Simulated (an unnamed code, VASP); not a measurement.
NaMgSeCl in VASP and in the unnamed code

```
CELL_PARAMETERS angstrom
4.02764 0.00000 0.00000
0.00000 4.02764 0.00000
0.00000 0.00000 22.17381
ATOMIC_POSITIONS crystal
Na 0.00000 0.00000 0.00244
Na 0.50000 0.50000 0.12828
Na 0.00000 0.00000 0.25703
Na 0.50000 0.50000 0.38287
Cl 0.50000 0.50000 0.99924
Cl 0.00000 0.00000 0.12924
Cl 0.50000 0.50000 0.25607
Cl 0.00000 0.00000 0.38607
Mg 0.00000 0.00000 0.51189
Mg 0.50000 0.50000 0.63116
Mg 0.00000 0.00000 0.75415
Mg 0.50000 0.50000 0.87342
Se 0.50000 0.50000 0.51061
Se 0.00000 0.00000 0.63228
Se 0.50000 0.50000 0.75303
Se 0.00000 0.00000 0.87470
```

Alike in both runs: functional PBE; k mesh 6 × 6 × 2; occupations gaussian, width 0.03 eV; no spin polarisation.

The unnamed code relaxed the structure, and its values are those at the end. VASP's run is a single point on that final structure, the one shown.

|  | VASP | unnamed code |
| --- | --- | --- |
| version | VASP 6.6.1 | unnamed code |
| potentials or method | VASP PAW PBE potentials, release 64 (Na_pv, Cl, Mg, Se) | scalar-relativistic, plane waves, PAW |
| plane-wave cutoff (eV) | 520 | 420 |
| valence electrons in the cell | 88 | 168 |

VASP gave:

* gap on the k mesh at the Fermi level (eV): 2.03
* least direct gap on the mesh (eV): 2.03

Task: Which values does the unnamed code return?

Result: gap on the k mesh at the Fermi level (eV): 2.05; least direct gap on the mesh (eV): 2.05.

VASP's potentials hold 88 valence electrons a cell and the unnamed code's 168, so a difference there can come from the potentials and not from the codes.

How long it took:

- unnamed code: 35 s of wall time on 4 threads of an Intel Xeon 6975P-C (Granite Rapids), started by `dft run input.yaml --threads 4 --pin off --max-ram 12288MiB --backend cpu --events-out ev --progress --plain --runs-dir out`.

Each time is that of a single run on a host shared with other jobs, which can slow it. The unnamed code's time covers its whole relaxation, of 6 steps. The unnamed code was a development build. These times show the scale of the cost.
